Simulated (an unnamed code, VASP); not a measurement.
## One calculation of N, two programs

The input INCAR:

```
  ALGO = Normal
  EDIFF = 1E-6
  ENCUT = 520
  GGA = PS
  ISIF = 2
  ISMEAR = 0
  LASPH = True
  LCHARG = True
  LELF = True
  LREAL = False
  LVHAR = True
  LWAVE = False
  NBANDS = 18
  NELM = 60
  PREC = Accurate
  SIGMA = 0.02
```

KPOINTS

```
k-points
0
Gamma
  6 6 4
```

The input POSCAR:

```
N
1.0
    4.3671061469      0.0000000000      0.0000000000
   -2.1835530734      3.7820248642      0.0000000000
    0.0000000000      0.0000000000      7.4218857133
N
4
Direct
    0.3333333333      0.6666666667      0.3241073548
    0.3333333333      0.6666666667      0.1758926452
    0.6666666667      0.3333333333      0.8241073548
    0.6666666667      0.3333333333      0.6758926452
```

Input for the unnamed code:

```yaml
crystal:
  lattice:
    - [4.3671061469, 0.0, 0.0]
    - [-2.1835530734, 3.7820248642, 0.0]
    - [0.0, 0.0, 7.4218857133]
  atoms:
    - { symbol: "N", position: [0.3333333333, 0.6666666667, 0.3241073548] }
    - { symbol: "N", position: [0.3333333333, 0.6666666667, 0.1758926452] }
    - { symbol: "N", position: [0.6666666667, 0.3333333333, 0.8241073548] }
    - { symbol: "N", position: [0.6666666667, 0.3333333333, 0.6758926452] }
basis:
  ecutwfc: 420
kpoints:
  mp_grid: { grid: [6, 6, 4] }
hamiltonian:
  xc: pbesol
scf:
  occupations: { method: gaussian, width: 0.02 }
output:
  forces: true
  stress: true
  eigenvalues: true
```

Alike in both runs: task single point; functional PBEsol; k mesh 6 × 6 × 4; occupations gaussian, width 0.02 eV; no spin polarisation.

|  | VASP | unnamed code |
| --- | --- | --- |
| version | VASP 6.6.1 | unnamed code |
| potentials or method | VASP PAW PBE potentials, release 64 (N) | scalar-relativistic, plane waves, PAW |
| plane-wave cutoff (eV) | 520 | 420 |
| valence electrons in the cell | 20 | 20 |

```csv
,VASP,unnamed code,unnamed code less VASP
gap on the k mesh at the Fermi level (eV),7.36,7.40,+0.046
least direct gap on the mesh (eV),7.56,7.60,+0.044
pressure (GPa),1.6,0.0,-1.61
"traceless stress, the component that is largest in VASP (GPa)",3.50,-0.02,-3.522
rms of the force components (eV/Å),1.080,0.001,-1.0793
```

VASP's potentials were made for PBE, not for PBEsol. Atom by atom the forces differ by 1.079 eV/Å (rms over components).

Noted on VASP's run: the standard files for N, O and F lose accuracy on very short bonds.

Time and hardware:

- unnamed code: 2.2 s of wall time on 1 thread of an Arm Neoverse V1, started by `dft run input.yaml --threads 1 --pin off --max-ram 2560MiB --backend cpu --events-out ev --progress --plain --runs-dir out`.

Each time is that of a single run on a shared host, so it is rough. A run may also have computed things that aren't shown. The unnamed code was a development build.
